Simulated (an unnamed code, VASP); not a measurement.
**Y3F2: VASP beside the unnamed code**

```
Y F
1.0
     1.83965    1.06212    8.82466
    -1.83965    1.06212    8.82466
     0.00000   -2.12425    8.82466
Y F
3 2
Direct
  0.00000 0.00000 0.00000
  0.21879 0.21879 0.21879
  0.78121 0.78121 0.78121
  0.39860 0.39860 0.39860
  0.60140 0.60140 0.60140
```

Alike in both runs: functional PBE; k mesh 6 × 6 × 6; occupations gaussian, width 0.1 eV; no spin polarisation.

The unnamed code relaxed the structure, and its values are those at the end. VASP's run is a single point on that final structure, the one shown.

|  | VASP | unnamed code |
| --- | --- | --- |
| version | VASP 6.6.1 | unnamed code |
| potentials or method | VASP PAW PBE potentials, release 64 (Y_sv, F) | scalar-relativistic, plane waves, PAW |
| plane-wave cutoff (eV) | 520 | 420 |
| valence electrons in the cell | 47 | 47 |

|  | VASP | unnamed code | unnamed code less VASP |
| --- | --- | --- | --- |
| gap on the k mesh at the Fermi level (eV) | none | none | - |
| pressure (GPa) | -0.1 | 0.0 | +0.13 |
| rms of the force components (eV/Å) | 0.004 | 0.005 | +0.0011 |

A gap of «none» marks a metal or a gap that the smearing closes.

Time and hardware:

|  | VASP | unnamed code |
| --- | --- | --- |
| wall time | not given | 47 s |
| run on | 1 core | 1 thread |
| processor | AMD EPYC 7R13 | Intel Xeon Platinum 8259CL (Skylake/Cascade Lake) |
| launch command | `mpirun -np 1 vasp_std > vasp.out` | `dft run input.yaml --threads 1 --pin off --max-ram 2560MiB --backend cpu --events-out ev --progress --plain --runs-dir out` |

Each time is that of a single run on a shared host, so it is rough. The unnamed code's time covers its whole relaxation, of 6 steps. The unnamed code was a development build. These times show the scale of the cost.
